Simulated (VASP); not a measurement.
Set up this calculation in VASP 6.6.1, as the native input.

```yaml
Task: single point
Functional: PBE
Potentials_or_basis: VASP PAW PBE potentials, release 64 (B, N)
Cutoff: 600 eV
k_mesh: 8 × 8 × 4
Occupations: gaussian, width 0.1 eV
Spin: no spin polarisation
Dipole_correction: no
Further_INCAR_settings: ALGO = Normal; EDIFF = 1e-06; NBANDS = 15
```

The structure of B3N lies in POSCAR:

```
B3N
1.0
    2.4598663650      0.0000000000      0.0000000000
    0.0000000000      2.4598663650      0.0000000000
    0.0000000000      0.0000000000      4.4512425856
B N
3 1
Direct
    0.5000000000      0.0000000000      0.7038034620
    0.0000000000      0.0000000000      0.0000000000
    0.0000000000      0.5000000000      0.2961965380
    0.5000000000      0.5000000000      0.5000000000
```

One way to write it, as run:

INCAR

```
PREC = Accurate ; ENCUT = 600
EDIFF = 1E-6 ; ISMEAR = 0
SIGMA = 0.1 ; LREAL = F
LASPH = T ; NELM = 120
ALGO = Normal ; ISIF = 2
LWAVE = F ; LCHARG = T
GGA = PE ; LELF = T
LVHAR = T ; NBANDS = 15
GGA_COMPAT = F
```

KPOINTS

```
regular mesh
0
Gamma
  8 8 4
```

Potentials or basis: VASP PAW PBE potentials, release 64 (B, N).

Run with:

```bash
$ cat potpaw_PBE.64/B/POTCAR potpaw_PBE.64/N/POTCAR > POTCAR
$ mpirun -np 1 vasp_std > vasp.out
```

Results of the run:

* Pressure: 0.2 GPa
* Largest force: 0.229 eV/Å
* Band gap on the k mesh: zero (bands 7 and 8 overlap by 8.79 eV)

Wall time 15 s on 1 thread of Intel(R) Xeon(R) Processor (Emerald Rapids), on a shared host, peak memory 0.14 GiB.
